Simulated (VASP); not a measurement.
Here is a VASP 6.6.1 calculation.

The input INCAR:

```
SYSTEM = Cu
  PREC = Accurate
  ENCUT = 520
  EDIFF = 1E-6
  ISMEAR = -1
  SIGMA = 0.15
  LREAL = .False.
  LASPH = .True.
  NELM = 120
  ALGO = Normal
  ISIF = 2
  LWAVE = .False.
  LCHARG = .True.
  GGA = CA
  LELF = .True.
  LVHAR = .True.
  NBANDS = 24
  GGA_COMPAT = .False.
  NELMDL = -8
```

Contents of KPOINTS:

```
regular mesh
0
Gamma
  8 8 8
  0 0 0
```

POSCAR

```
Cu
1.0
    0.0000000000      1.8075000000      1.8075000000
    1.8075000000      0.0000000000      1.8075000000
    5.7111751346      5.7111751346     -0.2886751346
Cu
3
Direct
    0.0000000000      0.0000000000      0.0000000000
    0.0246498598      0.0246498598      0.3086834735
    0.0492997196      0.0492997196      0.6173669470
```

Potentials or basis: VASP PAW LDA potentials, release 64 (Cu).

The run is started by

```bash
$ cat potpaw_LDA.64/Cu/POTCAR > POTCAR
$ mpirun -np 1 vasp_std > vasp.out
```

(1) Predict the largest force.

(2) Estimate the band gap on the k mesh.

Results:

(1) 0.395 eV/Å.

(2) zero (an odd number of electrons rules out a gap without spin polarisation).

Cost: the LDA single point behind this (3 atoms in its input) took 1.7 min of wall time on one MPI rank of Intel Xeon (Emerald Rapids). The host was shared with other jobs, which can slow a run.
